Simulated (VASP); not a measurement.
A run of VASP 6.6.1 is set up as follows.

File POSCAR:

```
NaI
1.0
    0.0000000000      3.2650000000      3.2650000000
    3.2650000000      0.0000000000      3.2650000000
    3.2650000000      3.2650000000      0.0000000000
Na I
1 1
Direct
    0.0000000000      0.0000000000      0.0000000000
    0.5000000000      0.5000000000      0.5000000000
```

File INCAR.step1:

```
SYSTEM = NaI
ALGO = Normal
EDIFF = 1E-4
ENCUT = 520
GGA = PE
ISMEAR = -1
LASPH = .True.
LCHARG = .False.
LREAL = .False.
LWAVE = .True.
NBANDS = 14
NELM = 100
PREC = Accurate
SIGMA = 0.02
```

INCAR.step2

```
SYSTEM = NaI
ALGO = Normal
EDIFF = 1E-6
ENCUT = 520
ISIF = 2
ISMEAR = -1
ISTART = 1
LASPH = .True.
LCHARG = .False.
LMIXTAU = .True.
LREAL = .False.
LWAVE = .False.
METAGGA = R2SCAN
NBANDS = 14
NELM = 100
PREC = Accurate
SIGMA = 0.02
```

KPOINTS

```
k-points
0
Gamma
  6 6 6
  0 0 0
```

Potentials or basis: VASP PAW PBE potentials, release 64 (Na_pv, I).

The run is started by

```console
$ cat potpaw_PBE.64/Na_pv/POTCAR potpaw_PBE.64/I/POTCAR > POTCAR
$ cp INCAR.step1 INCAR
$ mpirun -np 1 vasp_std > vasp.out
$ cp INCAR.step2 INCAR
$ mpirun -np 1 vasp_std > vasp.out
```

Q: What does it give for the pressure?

A: -0.6 GPa.

Q: Estimate the band gap on the k mesh.

A: 4.36 eV.

Caveat: the PAW data sets were made with another functional, which shifts forces and pressure a little; spin-orbit coupling is left out, which moves the levels of the heavy elements.

Cost: the r2SCAN single point behind this (2 atoms in its input) took 28 s of wall time on one MPI rank of Intel Xeon 6975P-C (Granite Rapids). The host was shared with other jobs.
